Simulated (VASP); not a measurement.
The system is BP.

```
B P
1.0
     0.00000    2.26832    2.26832
     2.26832    0.00000    2.26832
     2.26832    2.26832    0.00000
B P
1 1
Direct
  0.00000 0.00000 0.00000
  0.25000 0.25000 0.25000
```

Base run:

- Program: VASP 6.6.1
- Functional: r2SCAN
- Potentials or basis: VASP PAW PBE potentials, release 64 (B, P)
- Cutoff: 550 eV
- k mesh: 6 × 6 × 6
- Occupations: gaussian, width 0.01 eV
- Spin: no spin polarisation

Its results: band gap on the k mesh 1.54 eV (least direct gap 3.64 eV); pressure -0.4 GPa.

Q: The run is repeated on the same cell with these changes: functional from r2SCAN to PBE; cutoff from 550 eV to 500 eV; k mesh from 6 × 6 × 6 to 10 × 10 × 10. What comes out?

A: Band gap on the k mesh 1.24 eV (least direct gap 3.40 eV); pressure 1.0 GPa.

Several settings changed at once.

Caveats: the PAW data sets were made with another functional, which shifts forces and pressure a little (at least some runs).

A k mesh can miss the band edges.

Wall times with 2 atoms in the input: PBE single point, 6.7 s; r2SCAN single point, 72 s. They ran on one MPI rank of Intel Xeon 8481C. Launch command: `mpirun -np 1 vasp_std > vasp.out`. This isn't a like-for-like benchmark. The hosts were shared, so the times are rough.
